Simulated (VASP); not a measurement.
Rb, 2 atoms in the cell. Symmetry: Fd-3m, No. 227, cubic system. Conventional cell: a = 10.329 Å, b = 10.329 Å, c = 10.329 Å, α = 90.00°, β = 90.00°, γ = 90.00°. Within 5.9 Å of Rb (site symmetry -43m) lie 4 Rb at 4.47 Å. This isn't the form of Rb at room conditions, which is bcc.

* Program: VASP 6.6.1
* Task: single point
* Functional: revPBE
* Potentials or basis: VASP PAW PBE potentials, release 64 (Rb_sv)
* Cutoff: 520 eV
* k mesh: 6 × 6 × 6
* Occupations: fermi-dirac, width 0.1 eV
* Spin: no spin polarisation
* Dipole correction: no
* Further INCAR settings: ALGO = Normal; EDIFF = 1e-07; NBANDS = 16

Potentials or basis: VASP PAW PBE potentials, release 64 (Rb_sv).

The run is started by

```sh
$ cat potpaw_PBE.64/Rb_sv/POTCAR > POTCAR
$ mpirun -np 1 vasp_std > vasp.out
```

Hardware: 1 thread of Oxide Virtual Turin-like Processor, on a shared host.

Question: How long does it take, and how much memory?

Answer: It took 2.4 min on 1 thread of Oxide Virtual Turin-like Processor, with other jobs on the host, peak memory 0.36 GiB. Counts: scf iterations 13, k points 16.
